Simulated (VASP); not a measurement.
A run of VASP 6.6.1:

The input INCAR:

```
SYSTEM = BaAlGeH
PREC = Accurate
ENCUT = 500
EDIFF = 1E-6
ISMEAR = 0
SIGMA = 0.05
LREAL = .False.
LASPH = .True.
NELM = 120
ALGO = Normal
ISIF = 2
LWAVE = .False.
LCHARG = .False.
GGA = PS
NBANDS = 22
GGA_COMPAT = .False.
```

File KPOINTS:

```
regular mesh
0
Gamma
  6 6 6
  0 0 0
```

The input POSCAR:

```
BaAlGeH
1.0
    4.5186327825      0.0000000000      0.0000000000
   -2.2593163913      3.9132507800      0.0000000000
    0.0000000000      0.0000000000      4.7987752000
Ba Al Ge H
1 1 1 1
Direct
    0.0000000000      0.0000000000      0.0000000000
    0.6666666667      0.3333333333      0.5395000000
    0.3333333333      0.6666666667      0.4551000000
    0.6666666667      0.3333333333      0.8703000000
```

Potentials or basis: VASP PAW PBE potentials, release 64 (Ba_sv, Al, Ge_d, H).

The run is started by

```sh
$ cat potpaw_PBE.64/Ba_sv/POTCAR potpaw_PBE.64/Al/POTCAR potpaw_PBE.64/Ge_d/POTCAR potpaw_PBE.64/H/POTCAR > POTCAR
$ mpirun -np 1 vasp_std > vasp.out
```

Hardware: 1 thread of Intel(R) Xeon(R) Processor (Emerald Rapids), on a shared host.

**Question.** How long does it take, and how much memory?

**Answer.** Run time: 34 s on 1 thread of Intel(R) Xeon(R) Processor (Emerald Rapids) (shared host), peak memory 0.25 GiB. Counts: scf iterations 12, k points 34.
